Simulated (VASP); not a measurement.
The system is BO.

```
CELL_PARAMETERS angstrom
0.00000 3.41442 2.11596
1.22267 0.00000 2.11596
1.22267 3.41442 0.00000
ATOMIC_POSITIONS crystal
B 0.00005 0.00005 0.99995
O 0.66665 0.66665 0.33335
```

The cell was generated, and may not be a known phase.

- Program: VASP 6.6.1
- Task: relaxation of cell and atoms
- Functional: PBE
- Potentials or basis: VASP PAW PBE potentials, release 64 (B, O)
- Cutoff: 600 eV
- k mesh: 8 × 8 × 8
- Occupations: gaussian, width 0.1 eV
- Spin: no spin polarisation

At the start: pressure 20.4 GPa; volume 8.83 Å³/atom.

Problem. How do energy, volume and symmetry change on relaxing?

Solution. Over 15 steps the energy falls by 64.5 meV/atom and the volume is 8.77 Å³/atom (-0.7 %); space group Fmm2 (No. 42, to 0.1 Å) before and after.

The path:
```csv
step,energy change (eV),largest force (eV/Å),pressure (GPa),volume (Å³)
1,0.0000,0.2040,20.40,17.67
2,0.0221,0.1827,-15.59,20.66
3,-0.1180,0.0648,-1.01,18.97
4,-0.1180,0.0625,-0.67,18.95
5,-0.1192,0.0710,-0.77,18.86
6,-0.1195,0.1825,-0.79,18.79
7,-0.1200,0.1781,-0.79,18.75
8,-0.1214,0.1647,-0.74,18.64
9,-0.1238,0.1362,-0.57,18.42
10,-0.1273,0.0740,-0.19,17.98
11,-0.1276,0.0557,0.77,17.10
12,-0.1288,0.0116,0.20,17.55
13,-0.1288,0.0023,0.32,17.49
14,-0.1288,0.0061,0.22,17.51
15,-0.1289,0.0283,-0.05,17.55
```

Final structure:
```
B O
1.0
     0.00000    3.14514    2.21229
     1.26089    0.00000    2.21229
     1.26089    3.14514    0.00000
B O
1 1
Direct
  0.00002 0.00002 0.99998
  0.66668 0.66668 0.33332
```

Caveat: the k points lie up to 0.38 Å⁻¹ apart in the final cell, too coarse for converged energies and pressures of a metal; an odd number of electrons without spin polarisation forces a metal; a magnetic or distorted state may lie lower.

The PBE cell relaxation behind this (2 atoms in its input) needed 74 s on one MPI rank of Intel Xeon Platinum 8559C (Emerald Rapids). The command was `mpirun -np 1 vasp_std > vasp.out`. The host was shared, so the time is rough.
